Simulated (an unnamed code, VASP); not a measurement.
**One calculation of Si, two programs**

```
CELL_PARAMETERS angstrom
-3.31800 3.31800 3.41754
3.31800 -3.31800 3.41754
3.31800 3.31800 -3.41754
ATOMIC_POSITIONS crystal
Si 0.20163 0.20289 0.20143
Si 0.50146 0.00020 0.29857
Si 0.29837 0.49980 0.00126
Si 0.99854 0.29711 0.49874
Si 0.79837 0.79711 0.79857
Si 0.49854 0.99980 0.70143
Si 0.70163 0.50020 0.99874
Si 0.00146 0.70289 0.50126
```

Change from the starting cell: z stretched by +3 %, ions relaxed.

Alike in both runs: functional PBE; k mesh 10 × 10 × 10; occupations fermi-dirac, width 0.05 eV; no spin polarisation.

The unnamed code relaxed the structure, and its values are those at the end. VASP's run is a single point on that final structure, the one shown.

|  | VASP | unnamed code |
| --- | --- | --- |
| version | VASP 6.6.1 | unnamed code |
| potentials or method | VASP PAW PBE potentials, release 64 (Si) | plane-wave PAW, scalar-relativistic |
| plane-wave cutoff (eV) | 520 | 420 |
| valence electrons in the cell | 32 | 32 |

```csv
,VASP,unnamed code,unnamed code less VASP
pressure (GPa),-1.7,-1.6,+0.08
```

The functional is the same, so the differences come from potentials, cutoffs and numerics. The unnamed code's warnings: stress scf threshold loose.

Run times:

|  | unnamed code | VASP |
| --- | --- | --- |
| wall time | 60 s | not given |
| run on | 1 thread | 1 core |
| processor | Intel Xeon 6975P-C (Granite Rapids) | Intel Xeon 8259CL |
| launch command | `dft run input.yaml --threads 1 --pin off --max-ram 3072MiB --backend cpu --events-out ev --progress --plain --runs-dir out` | `mpirun -np 1 vasp_std > vasp.out` |

Each run was timed once on a shared host, so it is rough. The unnamed code's time covers its whole relaxation, of 3 steps. The unnamed code was a development build.
